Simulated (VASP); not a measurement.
Input of a VASP 6.6.1 run:

POSCAR

```
C
1.0
    2.0410761002     -4.3694582406      0.0000000000
    2.0410761002      4.3694582406      0.0000000000
    0.0000000000      0.0000000000      2.5047085935
C
8
Direct
    0.6481731446      0.9813388589      0.0000000000
    0.3518268554      0.0186611411      0.0000000000
    0.0186611411      0.3518268554      0.0000000000
    0.9813388589      0.6481731446      0.0000000000
    0.4047354045      0.2263276525      0.5000000000
    0.5952645955      0.7736723475      0.5000000000
    0.7736723475      0.5952645955      0.5000000000
    0.2263276525      0.4047354045      0.5000000000
```

The input INCAR.step1:

```
PREC = Accurate
ENCUT = 520
ISMEAR = 0
SIGMA = 0.05
LREAL = F
LASPH = T
NELM = 100
NBANDS = 26
GGA = PE
ALGO = Normal
EDIFF = 1E-4
LWAVE = T
LCHARG = F
```

File INCAR.step2:

```
PREC = Accurate
ENCUT = 520
EDIFF = 1E-6
ISMEAR = 0
SIGMA = 0.05
LREAL = F
LASPH = T
NELM = 100
ALGO = Normal
ISIF = 2
LWAVE = F
LCHARG = F
METAGGA = R2SCAN
LMIXTAU = T
NBANDS = 26
ISTART = 1
```

Contents of KPOINTS:

```
Automatic mesh
0
Gamma
  6 6 10
```

Potentials or basis: VASP PAW PBE potentials, release 64 (C).

Run with:

```console
$ cat potpaw_PBE.64/C/POTCAR > POTCAR
$ cp INCAR.step1 INCAR
$ mpirun -np 1 vasp_std > vasp.out
$ cp INCAR.step2 INCAR
$ mpirun -np 1 vasp_std > vasp.out
```

Task: Estimate the largest force.

Result: 0.629 eV/Å.

Task: Estimate the band gap on the k mesh.

Result: 3.24 eV (least direct gap 4.82 eV).

Task: What does it give for the pressure?

Result: 19.7 GPa.

Forces in eV/Å, atoms in the order of the input:
```
C   -0.115  0.123  0.000
C    0.115 -0.123  0.000
C    0.115  0.123  0.000
C   -0.115 -0.123  0.000
C   -0.624  0.078  0.000
C    0.624 -0.078  0.000
C    0.624  0.078  0.000
C   -0.624 -0.078  0.000
```

Caveat: the cell differs from its parent crystal (strain -0.0375 x Voigt [1, 0, 0, 0, 0, 0]); the stress differs along the axes, from 2 to 53 GPa; the PAW data sets were made with another functional, which shifts forces and pressure a little. A k mesh can miss the band edges.

Cost: the r2SCAN single point behind this (8 atoms in its input) took 3.3 min on one MPI rank of Intel Xeon Platinum 8488C (Sapphire Rapids). The host was shared with other jobs.
